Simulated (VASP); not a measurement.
Wanted: the native input for a VASP 6.6.1 run.

```yaml
Task: single point
Functional: r2SCAN
Potentials_or_basis: VASP PAW PBE potentials, release 64 (Tl_d, S, La)
Cutoff: 520 eV
k_mesh: 2 × 2 × 2
Occupations: fermi-dirac, width 0.112 eV
Spin: no spin polarisation
Dipole_correction: no
Further_INCAR_settings: LREAL = Auto; ALGO = Normal; EDIFF = 1e-06; NBANDS = 86
```

The system is LaTlS2.

```
Tl S La
1.0
     8.56369    0.00000    0.00000
     0.00000    8.56369    0.00000
     0.00000    0.00000    5.94130
Tl S La
4 8 4
Direct
  0.00047 0.00461 0.99497
  0.99208 0.50831 0.00252
  0.49986 0.00710 0.99596
  0.49278 0.48951 0.00713
  0.98794 0.98777 0.52834
  0.26203 0.27221 0.01996
  0.02344 0.48277 0.51529
  0.24182 0.73845 0.01333
  0.49093 0.99966 0.50395
  0.75595 0.21682 0.00743
  0.51815 0.50051 0.48643
  0.74387 0.74310 0.01031
  0.26052 0.24817 0.49890
  0.24625 0.74942 0.48715
  0.75759 0.25065 0.50092
  0.75186 0.75129 0.49256
```

These files were run (other wordings do the same):

POSCAR

```
LaTlS2
1.0
    8.5636852803      0.0000000000      0.0000000000
    0.0000000000      8.5636852803      0.0000000000
    0.0000000000      0.0000000000      5.9412961672
Tl S La
4 8 4
Direct
    0.0004723434      0.0046059610     -0.0050283640
   -0.0079191374      0.5083111835      0.0025164543
    0.4998633018      0.0070999807     -0.0040415423
    0.4927773338      0.4895081805      0.0071316088
   -0.0120585935     -0.0122276796      0.5283370685
    0.2620306476      0.2722068740      0.0199633206
    0.0234435285      0.4827705438      0.5152904204
    0.2418190221      0.7384522893      0.0133329492
    0.4909337350     -0.0003433101      0.5039535003
    0.7559543337      0.2168156511      0.0074264939
    0.5181521570      0.5005133724      0.4864307247
    0.7438693496      0.7430952670      0.0103061686
    0.2605172805      0.2481678075      0.4988973646
    0.2462470223      0.7494247850      0.4871499280
    0.7575925303      0.2506496829      0.5009162843
    0.7518556310      0.7512946575      0.4925581755
```

INCAR.step1

```
SYSTEM = LaTlS2
PREC     = Accurate       ! precision mode
ENCUT    = 520            ! plane-wave cutoff, eV
ISMEAR   = -1             ! smearing method
SIGMA    = 0.112          ! smearing width, eV
LREAL    = Auto         
LASPH    = .TRUE.         ! aspherical terms in the spheres
NELM     = 60             ! most SCF steps
NBANDS   = 86             ! bands
GGA      = PE             ! functional
ALGO     = Normal         ! electronic algorithm
EDIFF    = 1E-4           ! SCF threshold, eV
LWAVE    = .TRUE.         ! write WAVECAR
LCHARG   = .FALSE.        ! write CHGCAR
```

INCAR.step2

```
SYSTEM = LaTlS2
PREC     = Accurate       ! precision mode
ENCUT    = 520            ! plane-wave cutoff, eV
EDIFF    = 1E-6           ! SCF threshold, eV
ISMEAR   = -1             ! smearing method
SIGMA    = 0.112          ! smearing width, eV
LREAL    = Auto         
LASPH    = .TRUE.         ! aspherical terms in the spheres
NELM     = 60             ! most SCF steps
ALGO     = Normal         ! electronic algorithm
ISIF     = 2              ! what is computed and relaxed
LWAVE    = .FALSE.        ! write WAVECAR
LCHARG   = .TRUE.         ! write CHGCAR
METAGGA  = R2SCAN         ! meta-GGA
LMIXTAU  = .TRUE.       
LELF     = .TRUE.         ! ELF
LVHAR    = .TRUE.       
NBANDS   = 86             ! bands
ISTART   = 1
```

KPOINTS

```
regular mesh
0
G
  2 2 2
  0 0 0
```

Potentials or basis: VASP PAW PBE potentials, release 64 (Tl_d, S, La).

Run with:

```sh
$ cat potpaw_PBE.64/Tl_d/POTCAR potpaw_PBE.64/S/POTCAR potpaw_PBE.64/La/POTCAR > POTCAR
$ cp INCAR.step1 INCAR
$ mpirun -np 1 vasp_std > vasp.out
$ cp INCAR.step2 INCAR
$ mpirun -np 1 vasp_std > vasp.out
```

It gave:

```
Pressure               : 1.2 GPa
Largest force          : 0.839 eV/Å
Band gap on the k mesh : 0.01 eV (least direct gap 0.13 eV)
```

Caveat: the k points lie up to 0.53 Å⁻¹ apart; the smearing spreads over this small gap; the PAW data sets were made with another functional, which shifts forces and pressure a little; spin-orbit coupling is left out, which moves the levels of the heavy elements.

It took 61 min on 1 thread of Intel Xeon 8259CL, with other jobs on the host, peak memory 0.65 GiB.
